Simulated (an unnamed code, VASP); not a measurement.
# Cd in VASP and in the unnamed code

```xyz
4
Lattice="3.2357 0.0000 0.0000 -1.6179 2.8022 0.0000 0.0000 0.0000 10.0772" Properties=species:S:1:pos:R:3 pbc="T T T"
Cd    0.0000    0.0000    0.0000
Cd    0.0000    0.0000    5.0386
Cd    0.0000    1.8681    2.5193
Cd    1.6179    0.9341    7.5579
```

Alike in both runs: functional PBE; k mesh 6 × 6 × 2; occupations gaussian, width 0.1 eV; no spin polarisation.

The unnamed code relaxed the structure, and its values are those at the end. VASP's run is a single point on that final structure, the one shown.

|  | VASP | unnamed code |
| --- | --- | --- |
| version | VASP 6.6.1 | unnamed code |
| potentials or method | VASP PAW PBE potentials, release 64 (Cd) | scalar-relativistic, plane waves, PAW |
| plane-wave cutoff (eV) | 520 | 420 |
| valence electrons in the cell | 48 | 80 |

The unnamed code gave:

- gap on the k mesh at the Fermi level (eV): none
- pressure (GPa): 0.1

**Question.** Estimate VASP's values.

**Answer.** gap on the k mesh at the Fermi level (eV): none; pressure (GPa): 0.4.

A gap of «none» marks a metal or a gap that the smearing closes. The functional is the same, so the differences come from potentials, cutoffs and numerics. VASP's potentials hold 48 valence electrons a cell and the unnamed code's 80, so a difference there can come from the potentials and not from the codes.

The k mesh is coarse, so the values compare programs but aren't converged.

Run times:

|  | VASP | unnamed code |
| --- | --- | --- |
| wall time | not given | 20 s |
| run on | 1 core | 1 thread |
| processor | Intel Xeon Platinum 8259CL (Skylake/Cascade Lake) | Arm Neoverse V1 |
| launch command | `mpirun -np 1 vasp_std > vasp.out` | `dft run input.yaml --threads 1 --pin off --max-ram 2560MiB --backend cpu --events-out ev --progress --plain --runs-dir out` |

Each run was timed once on a host shared with other jobs, which can slow it. The unnamed code's time covers its whole relaxation, of 7 steps. The unnamed code was a development build. These times show the scale of the cost.
